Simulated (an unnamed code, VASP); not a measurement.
# Two plane-wave programs on Au

The input INCAR:

```
PREC = Accurate
ENCUT = 520
EDIFF = 1E-6
ISMEAR = -1
SIGMA = 0.05
LREAL = F
LASPH = T
NELM = 80
ALGO = Normal
ISIF = 2
LWAVE = F
LCHARG = F
GGA = PE
NBANDS = 36
```

KPOINTS

```
regular mesh
0
Gamma
  12 9 1
```

File POSCAR:

```
Au
1.0
    2.9400990585      0.0000000000      0.0000000000
    0.0000000000      4.1579279633      0.0000000000
    0.0000000000      0.0000000000     21.8802000000
Au
5
Direct
    0.0000000000      0.0000000000      0.3697836719
    0.5000000000      0.5000000000      0.4291948294
    0.0000000000      0.0000000000      0.5000000000
    0.5000000000      0.5000000000      0.5708051708
    0.0000000000      0.0000000000      0.6302163279
```

Input for the unnamed code:

```yaml
crystal:
  lattice:
    - [2.9400990585, 0.0, 0.0]
    - [0.0, 4.1579279633, 0.0]
    - [0.0, 0.0, 21.8802]
  atoms:
    - { symbol: Au, position: [0.0, 0.0, 0.3697836719] }
    - { symbol: Au, position: [0.5, 0.5, 0.4291948294] }
    - { symbol: Au, position: [0.0, 0.0, 0.5] }
    - { symbol: Au, position: [0.5, 0.5, 0.5708051708] }
    - { symbol: Au, position: [0.0, 0.0, 0.6302163279] }
kpoints:
  mp_grid: { grid: [12, 9, 1] }
scf:
  occupations: { method: fermi_dirac, width: 0.05 }
hamiltonian:
  xc: pbe
  pseudopotentials: { kind: paw }
output:
  forces: true
  stress: true
  eigenvalues: true
  core_levels:
    shells: { Au: ["4f"] }
    counted_from: fermi_level
    add_spin: false
```

Alike in both runs: task single point; functional PBE; k mesh 12 × 9 × 1; occupations fermi-dirac, width 0.05 eV; no spin polarisation.

|  | VASP | unnamed code |
| --- | --- | --- |
| version | VASP 6.6.1 | unnamed code |
| potentials or method | VASP PAW PBE potentials, release 64 (Au) | PAW with the unnamed code's default frozen-core files, scalar-relativistic |
| plane-wave cutoff (eV) | 520 | 420 |
| valence electrons in the cell | 55 | 95 |

```tsv
	VASP	unnamed code	unnamed code less VASP
rms of the force components (eV/Å)	0.004	0.002	-0.0020
```

Atom by atom the forces differ by 0.004 eV/Å (rms over components). VASP's potentials hold 55 valence electrons a cell and the unnamed code's 95, so a difference there can come from the potentials and not from the codes.

Neither program's run includes spin-orbit coupling.

How long it took:

|  | unnamed code | VASP |
| --- | --- | --- |
| wall time | 149 s | not given |
| run on | 2 threads | 1 core |
| processor | Arm Neoverse N1 | Intel Xeon 8259CL |
| launch command | `dft run input.yaml --threads 2 --pin off --max-ram 4096MiB --backend cpu --events-out ev --progress --plain --runs-dir out` | `mpirun -np 1 vasp_std > vasp.out` |

Each run was timed once on a host shared with other jobs, which can slow it. A run may also have computed things that aren't shown. The unnamed code was a development build. These times show the scale of the cost.
